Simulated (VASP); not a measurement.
A run of VASP 6.6.1 is set up as follows.

Contents of INCAR:

```
PREC = Accurate
ENCUT = 600
EDIFF = 1E-6
ISMEAR = 0
SIGMA = 0.05
LREAL = False
LASPH = True
NELM = 120
ALGO = Normal
ISIF = 2
LWAVE = False
LCHARG = False
NBANDS = 31
GGA_COMPAT = False
```

KPOINTS

```
regular mesh
0
Gamma
  4 4 4
```

Contents of POSCAR:

```
Au3IO
1.0
    5.2000000000      0.0000000000      0.0000000000
    0.0000000000      5.2000000000      0.0000000000
    0.0000000000      0.0000000000      5.2000000000
I O Au
1 1 3
Direct
    0.0000000000      0.0000000000      0.0000000000
    0.5000000000      0.5000000000      0.5000000000
    0.5000000000      0.5000000000      0.0000000000
    0.5000000000      0.0000000000      0.5000000000
    0.0000000000      0.5000000000      0.5000000000
```

Potentials or basis: VASP PAW LDA potentials, release 64 (I, O, Au).

The run is started by

```sh
$ cat potpaw_LDA.64/I/POTCAR potpaw_LDA.64/O/POTCAR potpaw_LDA.64/Au/POTCAR > POTCAR
$ mpirun -np 1 vasp_std > vasp.out
```

Task: Estimate the band gap on the k mesh.

Result: Zero (bands 23 and 24 overlap by 1.23 eV).

Task: What does it give for the pressure?

Result: -14.9 GPa.

Caveat: the cell stands under tension; spin-orbit coupling is left out, which moves the levels of the heavy elements.

Run time: the LDA single point behind this (5 atoms in its input) took 2.3 min (wall time) on one MPI rank of Intel Xeon 8481C. The host was shared, so the time is rough.
